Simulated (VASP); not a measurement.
Wanted: the native input for a VASP 6.6.1 run.

* Task: single point
* Functional: PBE
* Dispersion: D3(BJ)
* Potentials or basis: VASP PAW PBE potentials, release 64 (B, As)
* Cutoff: 420 eV
* k mesh: 9 × 9 × 1
* Occupations: gaussian, width 0.05 eV
* Spin: no spin polarisation
* Dipole correction: yes
* Further INCAR settings: ALGO = Normal; EDIFF = 1e-06; NBANDS = 16; NELMDL = -8

The structure of BAs lies in POSCAR:

```
BAs
1.0
    3.3752581874      0.0000000000      0.0000000000
   -1.6876290937      2.9230593346      0.0000000000
    0.0000000000      0.0000000000     17.5000000000
B As
2 2
Direct
    0.3333333333      0.6666666667      0.2571428571
    0.5000000000      1.3333333333      0.4691477851
    0.6666666667      0.3333333333      0.2590497015
    0.8333333333      1.0000000000      0.4701601490
```

This cell differs from its parent crystal: layers slid over each other, then relaxed in part.

These files were run (other wordings do the same):

INCAR

```
SYSTEM = BAs
PREC     = Accurate       ! precision mode
ENCUT    = 420            ! plane-wave cutoff, eV
EDIFF    = 1E-6           ! SCF threshold, eV
ISMEAR   = 0              ! smearing method
SIGMA    = 0.05           ! smearing width, eV
LREAL    = .FALSE.        ! projectors in reciprocal space
LASPH    = .TRUE.         ! aspherical terms in the spheres
NELM     = 120            ! most SCF steps
ALGO     = Normal         ! electronic algorithm
ISIF     = 2              ! what is computed and relaxed
LWAVE    = .FALSE.        ! write WAVECAR
LCHARG   = .FALSE.        ! write CHGCAR
LDIPOL   = .TRUE.       
IDIPOL   = 3            
DIPOL    = 0.5 0.5 0.364
GGA      = PE             ! functional
IVDW     = 12             ! dispersion correction
NBANDS   = 16             ! bands
GGA_COMPAT= .FALSE.      
NELMDL   = -8
```

KPOINTS

```
Automatic mesh
0
G
  9 9 1
  0 0 0
```

Potentials or basis: VASP PAW PBE potentials, release 64 (B, As).

Command:

```bash
$ cat potpaw_PBE.64/B/POTCAR potpaw_PBE.64/As/POTCAR > POTCAR
$ mpirun -np 1 vasp_std > vasp.out
```

Results of the run:

The largest force is 0.073 eV/Å. The band gap on the k mesh is 0.63 eV and the dispersion energy per atom is -0.185 eV.

Caveat: the cell differs from its parent crystal (layers slid over each other, then relaxed in part); semilocal functionals underestimate gaps, and a narrow one can read as zero.

Run time: 70 s on 1 thread of Intel(R) Xeon(R) Processor (Emerald Rapids), on a shared host, peak memory 0.29 GiB.
